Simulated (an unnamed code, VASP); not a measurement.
**PtS2: VASP beside the unnamed code**

File INCAR:

```
SYSTEM = PtS2
ALGO = Normal
DIPOL = 0.5 0.5 0.500
EDIFF = 1E-6
ENCUT = 520
GGA = PE
IDIPOL = 3
ISIF = 2
ISMEAR = 0
IVDW = 12
LASPH = .TRUE.
LCHARG = .FALSE.
LDIPOL = .TRUE.
LREAL = .FALSE.
LWAVE = .FALSE.
NBANDS = 18
NELM = 100
PREC = Accurate
SIGMA = 0.02
```

File KPOINTS:

```
k-points
0
G
  9 9 1
  0 0 0
```

POSCAR

```
PtS2
1.0
    3.6830000000      0.0000000000      0.0000000000
   -1.8415000000      3.1895715621      0.0000000000
    0.0000000000      0.0000000000     30.8254864268
S Pt
2 1
Direct
    0.6666666667      0.3333333333      0.4618173098
    0.3333333333      0.6666666667      0.5381826902
    0.0000000000      0.0000000000      0.5000000000
```

Input for the unnamed code:

```yaml
crystal:
  lattice:
    - [3.683, 0.0, 0.0]
    - [-1.8415, 3.1895715621, 0.0]
    - [0.0, 0.0, 30.8254864268]
  atoms:
    - { symbol: S, position: [0.6666666667, 0.3333333333, 0.4618173098] }
    - { symbol: Pt, position: [0.0, 0.0, 0.5] }
    - { symbol: S, position: [0.3333333333, 0.6666666667, 0.5381826902] }
  periodic: [true, true, false]
basis:
  ecutwfc: 420
kpoints:
  mp_grid: { grid: [9, 9, 1] }
hamiltonian:
  xc: pbe
  dispersion: d3bj
scf:
  occupations: { method: gaussian, width: 0.02 }
output:
  forces: true
  stress: true
  eigenvalues: true
```

Alike in both runs: task single point; functional PBE; dispersion D3(BJ); k mesh 9 × 9 × 1; occupations gaussian, width 0.02 eV; no spin polarisation.

|  | VASP | unnamed code |
| --- | --- | --- |
| version | VASP 6.6.1 | unnamed code |
| potentials or method | VASP PAW PBE potentials, release 64 (S, Pt) | scalar-relativistic, plane waves, PAW |
| plane-wave cutoff (eV) | 520 | 420 |
| valence electrons in the cell | 22 | 30 |

The unnamed code gave:

```
gap on the k mesh at the Fermi level (eV) : 1.65
least direct gap on the mesh (eV)         : 1.66
rms of the force components (eV/Å)        : 0.068
```

**Question.** What did VASP give for the same quantities?

**Answer.** gap on the k mesh at the Fermi level (eV): 1.65; least direct gap on the mesh (eV): 1.66; rms of the force components (eV/Å): 0.083.

VASP's potentials hold 22 valence electrons a cell and the unnamed code's 30, so a difference there can come from the potentials and not from the codes.

Spin-orbit coupling is off throughout.

Cost of the runs:

- unnamed code: 5.8 s of wall time on 1 thread of an Arm Neoverse V1, started by `dft run input.yaml --threads 1 --pin off --max-ram 3072MiB --backend cpu --events-out ev --progress --plain --runs-dir out`.

Each run was timed once on a shared host, so it is rough. A run may also have computed things that aren't shown. The unnamed code was a development build.
